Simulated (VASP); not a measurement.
Here is a VASP 6.6.1 calculation.

Contents of INCAR:

```
SYSTEM = Sn
ALGO = Normal
EDIFF = 1E-8
ENCUT = 520
GGA = CA
ISIF = 2
ISMEAR = -1
LASPH = .TRUE.
LCHARG = .FALSE.
LEFG = .TRUE.
LREAL = .FALSE.
LWAVE = .FALSE.
NBANDS = 21
NELM = 100
PREC = Accurate
SIGMA = 0.05
```

File KPOINTS:

```
k-points
0
G
  15 15 15
  0 0 0
```

The input POSCAR:

```
Sn
1.0
   -2.9542208476      2.9542208476      1.6115820057
    2.9542208476     -2.9542208476      1.6115820057
    2.9542208476      2.9542208476     -1.6115820057
Sn
2
Direct
    0.0000000000      0.0000000000      0.0000000000
    0.7500000000      0.2500000000      0.5000000000
```

Potentials or basis: VASP PAW LDA potentials, release 64 (Sn_d).

Run with:

```console
$ cat potpaw_LDA.64/Sn_d/POTCAR > POTCAR
$ mpirun -np 1 vasp_std > vasp.out
```

**Question.** Estimate the band gap on the k mesh.

**Answer.** Zero (bands 14 and 15 overlap by 4.07 eV).

**Question.** What does it give for the pressure?

**Answer.** -3.6 GPa.

Stress tensor (GPa, compression positive):
```
-3.34  0.00  0.00
 0.00 -3.34  0.00
 0.00  0.00 -4.18
```

Caveat: the cell stands under tension; without QUAD_EFG the Cq values of the log hold for a quadrupole moment of 1 mb, not for the nuclei; spin-orbit coupling is left out, which moves the levels of the heavy elements.

The VASP run behind this (2 atoms in its input) took 3.2 min of wall time on one MPI rank of Intel Xeon Platinum 8488C (Sapphire Rapids). The host was shared, so the time is rough.
